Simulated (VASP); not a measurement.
# As (P6_3/mmc) in VASP: notebook

Aim: see how the results for As move with the level of theory and the settings. Levels: LDA, r2SCAN. Tasks: single point.

Program: VASP 6.6.1. These are calculated values, not measurements. Logs are shortened: lines on timing, memory, paths and dates and some standing lists are left out, and cuts for length are marked.

## 1. The cell of the first run

Symmetry: P6_3/mmc, No. 194, hexagonal system. The conventional cell has a = 2.983 Å, b = 2.983 Å, c = 5.005 Å, α = 90.00°, β = 90.00°, γ = 120.00°. Within 3.9 Å of As (site symmetry -6m2) lie 12 As at 2.98 to 3.04 Å.

This isn't the form of As at room conditions, which is rhombohedral.

## 2. Single point, LDA

Input file INCAR:

```
SYSTEM = As
PREC = Accurate ; ENCUT = 500
EDIFF = 1E-6 ; ISMEAR = -1
SIGMA = 0.08 ; LREAL = .False.
LASPH = .True. ; NELM = 120
ALGO = Normal ; ISIF = 2
LWAVE = .False. ; LCHARG = .False.
GGA = CA ; NBANDS = 12
GGA_COMPAT = .False.
```

Input file KPOINTS:

```
Automatic mesh
0
Gamma
  15 15 8
  0 0 0
```

Input file POSCAR:

```
As
1.0
    2.9825924270      0.0000000000      0.0000000000
   -1.4912962135      2.5830008109      0.0000000000
    0.0000000000      0.0000000000      5.0049184993
As
2
Direct
    0.3333333333      0.6666666667      0.2500000000
    0.6666666667      0.3333333333      0.7500000000
```

Potentials or basis: VASP PAW LDA potentials, release 64 (As).

Run with:

```
$ cat potpaw_LDA.64/As/POTCAR > POTCAR
$ mpirun -np 1 vasp_std > vasp.out
```

OUTCAR:

```text
SYSTEM = As
   PREC = Accurate
   ENCUT = 500
   EDIFF = 1E-6
   ISMEAR = -1
   LREAL = .False.
   LASPH = .True.
   NELM = 120
   ISIF = 2
   GGA = CA

 ion  position               nearest neighbor table
   1  0.333  0.667  0.250-
   2  0.667  0.333  0.750-

  LATTYP: Found a hexagonal cell.
 ALAT       =     2.9825924270
 C/A-ratio  =     1.6780430521

  Lattice vectors:

 A1 = (   2.9825924270,   0.0000000000,   0.0000000000)
 A2 = (  -1.4912962135,   2.5830008109,   0.0000000000)
 A3 = (   0.0000000000,   0.0000000000,   5.0049184993)

Analysis of symmetry for initial positions (statically):
=====================================================================
 Subroutine PRICEL returns:
 Original cell was already a primitive cell.

 Routine SETGRP: Setting up the symmetry group for a
 hexagonal supercell.

 Subroutine GETGRP returns: Found 24 space group operations
 (whereof 12 operations were pure point group operations)
 out of a pool of 24 trial point group operations.

The static configuration has the point symmetry D_3d.
 The point group associated with its full space group is D_6h.

Analysis of symmetry for dynamics (positions and initial velocities):
=====================================================================
 Subroutine PRICEL returns:
 Original cell was already a primitive cell.

 Routine SETGRP: Setting up the symmetry group for a
 hexagonal supercell.

 Subroutine GETGRP returns: Found 24 space group operations
 (whereof 12 operations were pure point group operations)
 out of a pool of 24 trial point group operations.

The dynamic configuration has the point symmetry D_3d.
 The point group associated with its full space group is D_6h.

 Subroutine INISYM returns: Found 24 space group operations
 (whereof 12 operations are pure point group operations),
 and found     1 'primitive' translations

----------------------------------------------------------------------------------------

                                     Primitive cell

  volume of cell :      38.5581

  direct lattice vectors                    reciprocal lattice vectors
     2.982592427  0.000000000  0.000000000     0.335278797  0.193573304  0.000000000
    -1.491296214  2.583000811  0.000000000     0.000000000  0.387146607  0.000000000
     0.000000000  0.000000000  5.004918499     0.000000000  0.000000000  0.199803453

  length of vectors
     2.982592427  2.982592427  5.004918499     0.387146607  0.387146607  0.199803453

  position of ions in fractional coordinates (direct lattice)
     0.333333333  0.666666667  0.250000000
     0.666666667  0.333333333  0.750000000

  ion indices of the primitive-cell ions
   primitive index   ion index
                 1           1
                 2           2

----------------------------------------------------------------------------------------

 KPOINTS: Automatic mesh

Automatic generation of k-mesh.
 Grid dimensions read from file:
 generate k-points for:   15   15    8

 Generating k-lattice:

  Cartesian coordinates                     Fractional coordinates (reciprocal lattice)
     0.022351920  0.012904887  0.000000000     0.066666667  0.000000000  0.000000000
     0.000000000  0.025809774  0.000000000     0.000000000  0.066666667  0.000000000
     0.000000000  0.000000000  0.024975432     0.000000000  0.000000000  0.125000000

  Length of vectors
     0.025809774  0.025809774  0.024975432

  Shift w.r.t. Gamma in fractional coordinates (k-lattice)
     0.000000000  0.000000000  0.000000000

 Subroutine IBZKPT returns following result:
 ===========================================

 Found    135 irreducible k-points:

 Following reciprocal coordinates:
            Coordinates               Weight
  0.000000  0.000000  0.000000      1.000000
  0.066667  0.000000  0.000000      6.000000
  0.133333  0.000000  0.000000      6.000000
  0.200000  0.000000  0.000000      6.000000
  0.266667  0.000000  0.000000      6.000000
  0.333333 -0.000000  0.000000      6.000000
[... 16 lines left out ...]
  0.333333  0.200000  0.000000     12.000000
  0.400000  0.200000  0.000000      6.000000
 [... further k-points ...]
   k-points           NKPTS =    135   k-points in BZ     NKDIM =    135   number of bands    NBANDS=     12
   number of dos      NEDOS =    301   number of ions     NIONS =      2
   total plane-waves  NPLWV =  23040
   dimension x,y,z NGX =    24 NGY =   24 NGZ =   40
   dimension x,y,z NGXF=    48 NGYF=   48 NGZF=   80
   ions per type =               2
   NGX,Y,Z   is equivalent  to a cutoff of  13.38, 13.38, 13.29 a.u.
   NGXF,Y,Z  is equivalent  to a cutoff of  26.75, 26.75, 26.57 a.u.
 SYSTEM =  As
   PREC   = accura    normal or accurate (medium, high low for compatibility)
   ISTART =      0    job   : 0-new  1-cont  2-samecut
   ICHARG =      2    charge: 1-file 2-atom 10-const
   ISPIN  =      1    spin polarized calculation?
   LNONCOLLINEAR =      F non collinear calculations
   LSORBIT =      F    spin-orbit coupling
   LASPH  =      T    aspherical Exc in radial PAW
   ENCUT  =  500.0 eV  36.75 Ry    6.06 a.u.   5.44  5.44  9.13*2*pi/ulx,y,z
   NELM   =    120;   NELMIN=  2; NELMDL= -5     # of ELM steps
   EDIFF  = 0.1E-05   stopping-criterion for ELM
   LREAL  =      F    real-space projection
   EDIFFG = 0.1E-04   stopping-criterion for IOM
   NSW    =      0    number of steps for IOM
   IBRION =     -1    ionic relax: 0-MD 1-quasi-New 2-CG
   NFREE  =      0    steps in history (QN), initial steepest desc. (CG)
   ISIF   =      2    stress and relaxation
   ISYM   =      2    0-nonsym 1-usesym 2-fastsym
   POTIM  = 0.5000    time-step for ionic-motion
   TEBEG  =    0.0;   TEEND  =   0.0 temperature during run
   PSTRESS=    0.0 pullay stress
   NELECT =      10.0000    total number of electrons
   NUPDOWN=      -1.0000    fix difference up-down
   EMIN   =  10.00;   EMAX   =-10.00  energy-range for DOS
   EFERMI =   0.00;   METHOD = LEGACY
   ISMEAR =    -1;   SIGMA  =   0.08  broadening in eV -4-tet -1-fermi 0-gaus
   EFERMI_NEDOS =   21; number of points for ismear=-14 and -15
   IALGO  =     38    algorithm
   IMIX   =      4    mixing-type and parameters
     AMIX     =   0.40;   BMIX     =  1.00
     AMIX_MAG =   1.60;   BMIX_MAG =  1.00
  volume/ion in A,a.u.               =      19.28       130.10
  Fermi-wavevector in a.u.,A,eV,Ry     =   1.044006  1.972885 14.829651  1.089949
  Thomas-Fermi vector in A             =   2.178740
   LORBIT       =      0    0 simple, 1 ext, 2 COOP (PROOUT), +10 PAW based schemes
   GGA     = CA    functional components
   LHFCALC =     F    Hartree Fock is set to
   AEXX    =    0.0000 exact exchange contribution
   IVDW    =     0    specifies the selected vdW correction
   LEPSILON=     F    determine dielectric tensor
   LRPA    =     F    only Hartree local field effects (RPA)
 non-spin polarized calculation
  energy-cutoff  :      500.00
  volume of cell :       38.56
 maximum number of plane-waves:      1003
 NGX is ok and might be reduce to    24

 number of electron      10.0000001 magnetization

 Free energy of the ion-electron system (eV)
  ---------------------------------------------------
  ext. energy  EPLUGINS =         0.00000000
  ---------------------------------------------------
  free energy    TOTEN  =        -9.86170754 eV

  energy without entropy =       -9.83905416  energy(sigma->0) =       -9.85038085

 E-fermi :   6.4854     XC(G=0): -10.8370

 val. band max:        6.4399807884   @ k =   0.2667   0.1333   0.5000
 cond. band min:       6.4893457719   @ k =   0.1333   0.1333   0.3750
 fundamental gap:      0.0493649835
 Fermi energy:         6.4854417869

 k-point     1 :       0.0000    0.0000    0.0000
  band No.  band energies     occupation
      1      -8.6200      2.00000
      2      -4.5965      2.00000
      3      -0.2724      2.00000
      4      10.5857      0.00000
      5      10.5857      0.00000
      6      11.6513      0.00000
      7      12.0820      0.00000
      8      12.0820      0.00000
      9      16.2040      0.00000
     10      17.8965      0.00000
     11      18.7855      0.00000
     12      18.7855      0.00000

 k-point     2 :       0.0667    0.0000    0.0000
  band No.  band energies     occupation
      1      -8.5265      2.00000
      2      -4.5132      2.00000
      3      -0.1767      2.00000
      4       9.6960      0.00000
      5      10.2666      0.00000
      6      11.6015      0.00000
      7      11.6018      0.00000
      8      12.1060      0.00000
      9      16.6599      0.00000
     10      17.6152      0.00000
     11      18.5655      0.00000
     12      18.9763      0.00000

 k-point     3 :       0.1333    0.0000    0.0000
  band No.  band energies     occupation
      1      -8.2470      2.00000
      2      -4.2670      2.00000
      3       0.1092      2.00000
      4       7.8803      0.00000
      5       9.5967      0.00000
      6      10.3665      0.00000
      7      11.4055      0.00000
      8      11.9724      0.00000
      9      15.8202      0.00000
     10      18.3786      0.00000
     11      18.7385      0.00000
     12      18.9279      0.00000
[... 286 lines left out ...]
 k-point    23 :       0.3333    0.2000    0.0000
  band No.  band energies     occupation
      1      -4.4301      2.00000
      2      -2.4253      2.00000
      3       1.6968      2.00000
      4       3.1942      2.00000
      5       4.0088      2.00000
      6       4.6960      2.00000
      7       6.9881      0.00373
      8       7.1274      0.00065
      9      12.3486      0.00000
     10      17.0796      0.00000
     11      19.5330      0.00000
     12      20.6581      0.00000

 k-point    24 :       0.4000    0.2000    0.0000
  band No.  band energies     occupation
      1      -3.8623      2.00000
      2      -2.7340      2.00000
      3       1.5516      2.00000
      4       3.2919      2.00000
      5       4.0662      2.00000
      6       4.5782      2.00000
      7       6.3658      1.63394
      8       7.0132      0.00272
      9      12.1595      0.00000
     10      17.0011      0.00000
     11      19.9394      0.00000
     12      20.8711      0.00000

 [... further k-points ...]

------------------------ aborting loop because EDIFF is reached ----------------------------------------

  FORCE on cell =-STRESS in cart. coord.  units (eV):
  Direction    XX          YY          ZZ          XY          YZ          ZX
  --------------------------------------------------------------------------------------
  -------------------------------------------------------------------------------------
  Total       -1.2457138     -1.2457138     -1.2121191      0.0000000      0.0000000      0.0000000
  in kB      -51.7622780    -51.7622780    -50.3663413      0.0000000      0.0000000      0.0000000
  external PRESSURE =     -51.2969658 kB  Pullay stress =       0.0000000 kB

 VOLUME and BASIS-vectors are now :
 -----------------------------------------------------------------------------
  energy-cutoff  :      500.00
  volume of cell :       38.56
      direct lattice vectors                 reciprocal lattice vectors
     2.982592427  0.000000000  0.000000000     0.335278797  0.193573304  0.000000000
    -1.491296214  2.583000811  0.000000000     0.000000000  0.387146607  0.000000000
     0.000000000  0.000000000  5.004918499     0.000000000  0.000000000  0.199803453

 POSITION                                       TOTAL-FORCE (eV/Angst)
 -----------------------------------------------------------------------------------
     -0.00000      1.72200      1.25123         0.000000      0.000000      0.000000
      1.49130      0.86100      3.75369         0.000000     -0.000000      0.000000
 -----------------------------------------------------------------------------------
    total drift:                               -0.000000      0.000000      0.000000

  FREE ENERGIE OF THE ION-ELECTRON SYSTEM (eV)
  ---------------------------------------------------
  free  energy   TOTEN  =        -9.8617075410 eV

  energy  without entropy=       -9.8390541629  energy(sigma->0) =       -9.85038085
```

It took 34 s on 1 thread of Intel Xeon 8481C, shared host; peak memory 0.17 GiB.

Results:

```yaml
Free_energy: -9.8617 eV
Pressure: -5.1 GPa
Band_gap_on_the_k_mesh: zero (bands 5 and 6 overlap by 8.62 eV)
```

Caveat: the cell stands under tension.

## 3. Single point, r2SCAN

POSCAR is that of step 2.

Input file INCAR.step1:

```
SYSTEM = As
  PREC = Accurate
  ENCUT = 550
  ISMEAR = -1
  SIGMA = 0.08
  LREAL = .FALSE.
  LASPH = .TRUE.
  NELM = 120
  NBANDS = 12
  GGA = PE
  ALGO = Normal
  EDIFF = 1E-5
  LWAVE = .TRUE.
  LCHARG = .FALSE.
  GGA_COMPAT = .FALSE.
```

Input file INCAR.step2:

```
SYSTEM = As
  PREC = Accurate
  ENCUT = 550
  EDIFF = 1E-6
  ISMEAR = -1
  SIGMA = 0.08
  LREAL = .FALSE.
  LASPH = .TRUE.
  NELM = 120
  ALGO = Normal
  ISIF = 2
  LWAVE = .FALSE.
  LCHARG = .TRUE.
  METAGGA = R2SCAN
  LMIXTAU = .TRUE.
  LELF = .TRUE.
  LVHAR = .TRUE.
  NBANDS = 12
  ISTART = 1
  GGA_COMPAT = .FALSE.
```

Input file KPOINTS:

```
Automatic mesh
0
G
  15 15 8
  0 0 0
```

Potentials or basis: VASP PAW PBE potentials, release 64 (As).

Run with:

```
$ cat potpaw_PBE.64/As/POTCAR > POTCAR
$ cp INCAR.step1 INCAR
$ mpirun -np 1 vasp_std > vasp.out
$ cp INCAR.step2 INCAR
$ mpirun -np 1 vasp_std > vasp.out
```

Run time: 2.8 min. Hardware: 1 thread of Intel Xeon 8481C, shared host; peak memory 0.21 GiB.

Results (log left out):

```yaml
Free_energy: -28.0414 eV
Pressure: -1.2 GPa
Band_gap_on_the_k_mesh: zero (bands 5 and 6 overlap by 9.12 eV)
```

Stress tensor (GPa, compression positive):
```
-1.34  0.00  0.00
 0.00 -1.34  0.00
 0.00  0.00 -0.84
```

Levels at points of the mesh, in eV from the Fermi level:
```
           k point  band 1  band 2  band 3  band 4  band 5  band 6  band 7  band 8  band 9  band 10
(0.00, 0.00, 0.00)  -15.86  -11.57   -7.11    4.34    4.34    5.49    5.96    5.96   10.40    11.88
(0.00, 0.00, 0.50)  -14.42  -14.42   -1.43   -1.43    5.15    5.15    5.15    5.15   11.57    11.57
```

Caveat: the PAW data sets were made with another functional, which shifts forces and pressure a little.

The gap in the log of VASP goes by the Fermi energy; the results here count the filled bands.